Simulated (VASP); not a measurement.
Set up this calculation in VASP 6.6.1, as the native input.

* Task: molecular dynamics
* Functional: PBE
* Potentials or basis: VASP PAW PBE potentials, release 64 (O, Se, Zn)
* Cutoff: 520 eV
* k mesh: 3 × 3 × 2
* Occupations: fermi-dirac, width 0.05 eV
* Spin: no spin polarisation
* Dipole correction: no
* Further INCAR settings: ALGO = Normal; EDIFF = 1e-05; ISYM = 0; IBRION = 0; POTIM = 1.5; NSW = 40

The structure of ZnSe4O8 (a cell with a defect) lies in POSCAR:

```
ZnSe4O8
1.0
    5.2293890000      0.0062170000     -0.0412650000
    0.0054800000      4.6979130000     -0.0252800000
   -0.0612680000     -0.0425870000      7.8640340000
O Se Zn
8 4 1
Direct
    0.2519130000      0.1441250000      0.8387650000
    0.7559150000      0.8451830000      0.3498960000
    0.7475050000      0.1516120000      0.8468650000
    0.2574960000      0.8623630000      0.3459600000
    0.5130150000      0.6344410000      0.9583990000
    0.5061090000      0.3803500000      0.4602690000
    0.9976460000      0.7389270000      0.6688780000
    0.0090220000      0.2417510000      0.1770820000
    0.5067280000      0.2494060000      0.9995120000
    0.4987810000      0.7520220000      0.4992430000
    0.0023820000      0.1157350000      0.3709590000
    0.9960120000      0.8800730000      0.8756200000
    0.9775860000      0.6727520000      0.2052040000
```

These files were run (other wordings do the same):

INCAR

```
SYSTEM = ZnSe4O8
ALGO = Normal
ANDERSEN_PROB = 0.0
EDIFF = 1E-5
ENCUT = 520
GGA = PE
IBRION = 0
ISIF = 2
ISMEAR = -1
ISYM = 0
LASPH = .True.
LCHARG = .False.
LREAL = .False.
LWAVE = .False.
MDALGO = 1
NELM = 100
NELMIN = 4
NSW = 40
POTIM = 1.5
PREC = Accurate
RANDOM_SEED = 222972 0 0
SIGMA = 0.05
TEBEG = 900.0
TEEND = 900.0
```

KPOINTS

```
k-points
0
Gamma
  3 3 2
  0 0 0
```

Potentials or basis: VASP PAW PBE potentials, release 64 (O, Se, Zn).

Command:

```console
$ cat potpaw_PBE.64/O/POTCAR potpaw_PBE.64/Se/POTCAR potpaw_PBE.64/Zn/POTCAR > POTCAR
$ mpirun -np 1 vasp_std > vasp.out
```

Run time: 27 min on 1 thread of Intel(R) Xeon(R) Platinum 8259CL CPU @ 2.50GHz (Skylake/Cascade Lake), with other jobs on the host, peak memory 0.42 GiB.
